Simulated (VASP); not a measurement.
# WC (Amm2) in VASP: further runs, part 2 of 2

VASP 6.6.1. Earlier steps stand in the parts before.

**3. Single point, PBEsol (strain +0.0175 x Voigt [1, -1, 0, 0, 0, 0])**

INCAR reads:

```
SYSTEM = WC
PREC = Accurate
ENCUT = 520
EDIFF = 1E-6
ISMEAR = 0
SIGMA = 0.15
LREAL = .False.
LASPH = .True.
NELM = 60
ALGO = Normal
ISIF = 2
LWAVE = .False.
LCHARG = .False.
GGA = PS
NBANDS = 16
```

KPOINTS reads:

```
Automatic mesh
0
Gamma
  18 18 16
  0 0 0
```

POSCAR reads:

```
WC
1.0
    2.9512602111      0.0000000000      0.0000000000
   -1.4756301056      2.4679495386      0.0000000000
    0.0000000000      0.0000000000      2.8290000000
W C
1 1
Direct
    0.0000000000      0.0000000000      0.0000000000
    0.6666666667      0.3333333333      0.5000000000
```

Potentials or basis: VASP PAW PBE potentials, release 64 (W_sv, C).

On the command line:

```bash
$ cat potpaw_PBE.64/W_sv/POTCAR potpaw_PBE.64/C/POTCAR > POTCAR
$ mpirun -np 1 vasp_std > vasp.out
```

OUTCAR:

```text
SYSTEM = WC
   PREC = Accurate
   ENCUT = 520
   EDIFF = 1E-6
   ISMEAR = 0
   LREAL = .False.
   LASPH = .True.
   NELM = 60
   ISIF = 2
   GGA = PS

 ion  position               nearest neighbor table
   1  0.000  0.000  0.000-   2 2.17   2 2.17   2 2.20   2 2.20   2 2.20   2 2.20
   2  0.667  0.333  0.500-   1 2.17   1 2.17   1 2.20   1 2.20   1 2.20   1 2.20

  Warning from LATTYP: Monoclinic adjustment (A1->A3, A2->A1, A3->A2)!
  LATTYP: Found a base centered orthorhombic cell.
 ALAT       =     2.9512602111
 B/A-ratio  =     1.6724716644
 C/A-ratio  =     0.9585735576

  Lattice vectors:
[... 646 lines left out ...]

  FORCE on cell =-STRESS in cart. coord.  units (eV):
  Direction    XX          YY          ZZ          XY          YZ          ZX
  --------------------------------------------------------------------------------------
  -------------------------------------------------------------------------------------
  Total       -1.0082518      1.2481622      0.1069815     -0.0000000      0.0000000      0.0000000
  in kB      -78.3976181     97.0520912      8.3184547     -0.0000000      0.0000000      0.0000000
  external PRESSURE =       8.9909760 kB  Pullay stress =       0.0000000 kB

 VOLUME and BASIS-vectors are now :
 -----------------------------------------------------------------------------
  energy-cutoff  :      520.00
  volume of cell :       20.61
      direct lattice vectors                 reciprocal lattice vectors
     2.951260211  0.000000000  0.000000000     0.338838302  0.202597335  0.000000000
    -1.475630106  2.467949539  0.000000000     0.000000000  0.405194670  0.000000000
     0.000000000  0.000000000  2.829000000     0.000000000  0.000000000  0.353481796

 POSITION                                       TOTAL-FORCE (eV/Angst)
 -----------------------------------------------------------------------------------
      0.00000      0.00000      0.00000        -0.000000      0.214174      0.000000
      1.47563      0.82265      1.41450         0.000000     -0.214174      0.000000
 -----------------------------------------------------------------------------------
    total drift:                                0.000000      0.000001     -0.000000

  FREE ENERGIE OF THE ION-ELECTRON SYSTEM (eV)
  ---------------------------------------------------
  free  energy   TOTEN  =       -23.8812850131 eV

  energy  without entropy=      -23.8777410140  energy(sigma->0) =      -23.87951301
```

OSZICAR:

```text
N       E                     dE             d eps       ncg     rms          rms(c)
DAV:   1     0.109395975840E+03    0.10940E+03   -0.93724E+03 26240   0.125E+03
DAV:   2    -0.235704164026E+02   -0.13297E+03   -0.12848E+03 30912   0.338E+02
DAV:   3    -0.267708367735E+02   -0.32004E+01   -0.31889E+01 29616   0.499E+01
DAV:   4    -0.267872456797E+02   -0.16409E-01   -0.16408E-01 33616   0.401E+00
DAV:   5    -0.267873634217E+02   -0.11774E-03   -0.11774E-03 29496   0.323E-01    0.336E+01
DAV:   6    -0.239806536372E+02    0.28067E+01   -0.53118E+00 32304   0.249E+01    0.933E+00
DAV:   7    -0.239150356928E+02    0.65618E-01   -0.37574E-01 27488   0.474E+00    0.639E+00
DAV:   8    -0.238822235126E+02    0.32812E-01   -0.62497E-02 30144   0.204E+00    0.897E-01
DAV:   9    -0.238814397714E+02    0.78374E-03   -0.24303E-03 28984   0.389E-01    0.117E-01
DAV:  10    -0.238812853547E+02    0.15442E-03   -0.26397E-04 33000   0.195E-01    0.433E-02
DAV:  11    -0.238812856019E+02   -0.24714E-06   -0.11248E-05 29416   0.326E-02    0.763E-03
DAV:  12    -0.238812850131E+02    0.58879E-06   -0.18521E-06 23832   0.112E-02
   1 F= -.23881285E+02 E0= -.23879513E+02  d E =-.354400E-02
```

It took 87 s on 1 thread of Intel Xeon Platinum 8488C (Sapphire Rapids), shared host; peak memory 0.36 GiB.

Results:

| Quantity | Value |
| --- | --- |
| Free energy | -23.8813 eV |
| Pressure | 0.9 GPa |
| Largest force | 0.214 eV/Å |
| Band gap on the k mesh | zero (bands 9 and 10 overlap by 1.21 eV) |

Forces in eV/Å, atoms in the order of the input:
```
W    0.000  0.214  0.000
C    0.000 -0.214  0.000
```

Stress tensor (GPa, compression positive):
```
-7.84  0.00  0.00
 0.00  9.71  0.00
 0.00  0.00  0.83
```

Levels at points of the mesh, in eV from the Fermi level:
| k point | band 5 | band 6 | band 7 | band 8 | band 9 | band 10 | band 11 | band 12 | band 13 | band 14 |
| --- | --- | --- | --- | --- | --- | --- | --- | --- | --- | --- |
| (0.00, 0.00, 0.00) | -14.49 | -4.39 | -3.65 | -3.07 | 0.10 | 3.19 | 3.34 | 5.53 | 5.83 | 6.47 |
| (0.50, 0.00, 0.00) | -11.14 | -7.11 | -3.67 | -3.65 | -0.35 | 2.45 | 4.38 | 5.10 | 6.94 | 9.71 |
| (0.00, 0.50, 0.00) | -10.99 | -7.02 | -3.65 | -3.54 | -0.66 | 2.17 | 4.61 | 4.98 | 6.85 | 9.78 |
| (0.00, 0.00, 0.50) | -10.37 | -8.72 | -2.10 | -1.96 | -0.95 | -0.26 | 3.72 | 4.32 | 4.76 | 10.01 |
| (0.50, 0.00, 0.50) | -11.33 | -6.50 | -4.29 | -4.13 | 0.18 | 4.35 | 5.38 | 6.78 | 9.24 | 10.06 |
| (0.00, 0.50, 0.50) | -11.25 | -6.54 | -4.64 | -4.18 | 0.56 | 4.60 | 5.46 | 6.58 | 9.34 | 10.54 |

Caveat: the cell differs from its parent crystal (strain +0.0175 x Voigt [1, -1, 0, 0, 0, 0]); the stress differs along the axes, from -8 to 10 GPa; the PAW data sets were made with another functional, which shifts forces and pressure a little; spin-orbit coupling is left out, which moves the levels of the heavy elements.
